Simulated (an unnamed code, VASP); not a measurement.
# One calculation of MoS2, two programs

File INCAR:

```
SYSTEM = MoS2
ALGO = Normal
DIPOL = 0.5 0.5 0.378
EDIFF = 1E-6
ENCUT = 400
GGA = PS
GGA_COMPAT = .False.
IDIPOL = 3
ISIF = 2
ISMEAR = 0
IVDW = 13
LASPH = .True.
LCHARG = .True.
LDIPOL = .True.
LELF = .True.
LREAL = .False.
LVACPOTAV = .True.
LVHAR = .True.
LWAVE = .False.
NBANDS = 20
NELM = 120
NELMDL = -8
PREC = Accurate
SIGMA = 0.04
```

The input KPOINTS:

```
k-points
0
Gamma
  12 12 1
  0 0 0
```

The input POSCAR:

```
MoS2
1.0
    3.1279545339      0.0000000000      0.0000000000
   -1.5639772670      2.7088880883      0.0000000000
    0.0000000000      0.0000000000     24.4600000000
S Mo
2 1
Direct
    0.6666666667      0.3333333333      0.3137592742
    0.6666666667      0.3333333333      0.4413022337
    0.3333333333      0.6666666667      0.3775205219
```

Input for the unnamed code:

```yaml
crystal:
  lattice:
    - [3.1279545318, 0.0, 0.0]
    - [-1.5639772659, 2.7088880864, 0.0]
    - [0.0, 0.0, 24.46]
  atoms:
    - { symbol: S, position: [0.6666666667, 0.3333333333, 0.3137592762] }
    - { symbol: Mo, position: [0.3333333333, 0.6666666667, 0.3775205239] }
    - { symbol: S, position: [0.6666666667, 0.3333333333, 0.4413022355] }
basis:
  ecutwfc: 420
kpoints:
  mp_grid: { grid: [12, 12, 1] }
hamiltonian:
  xc: pbesol
  dispersion: d4
  pseudopotentials: { kind: paw, paw: { folder: soft_1 } }
scf:
  occupations: { method: gaussian, width: 0.04 }
  n_extra_bands: 7
  max_iter: 160
output:
  forces: true
  eigenvalues: true
  write_density: true
  write_potential: true
  elf: true
  volumetric_format: npy
efield:
  axis: 3
  dipole_correction: true
```

Alike in both runs: task single point; functional PBEsol; dispersion D4; k mesh 12 × 12 × 1; occupations gaussian, width 0.04 eV; no spin polarisation.

|  | VASP | unnamed code |
| --- | --- | --- |
| version | VASP 6.6.1 | unnamed code |
| potentials or method | VASP PAW PBE potentials, release 64 (S, Mo_sv), cutoff 400 eV | scalar-relativistic, plane waves, PAW |
| valence electrons in the cell | 26 | 26 |

```tsv
	VASP	unnamed code	unnamed code less VASP
gap on the k mesh at the Fermi level (eV)	1.86	1.85	-0.005
least direct gap on the mesh (eV)	1.86	1.85	-0.005
rms of the force components (eV/Å)	0.006	0.006	+0.0002
```

VASP's potentials were made for PBE, not for PBEsol, and the unnamed code warns of the same on its side.

Run times:

- unnamed code: 13 s of wall time on 2 threads of an Intel Xeon Platinum 8259CL (Skylake/Cascade Lake), started by `dft run input.yaml --threads 2 --pin off --max-ram 5120MiB --backend cpu --events-out ev --progress --plain --runs-dir out`.

Each time is that of a single run on a host shared with other jobs, which can slow it. A run may also have computed things that aren't shown. The unnamed code was a development build. These times show the scale of the cost.
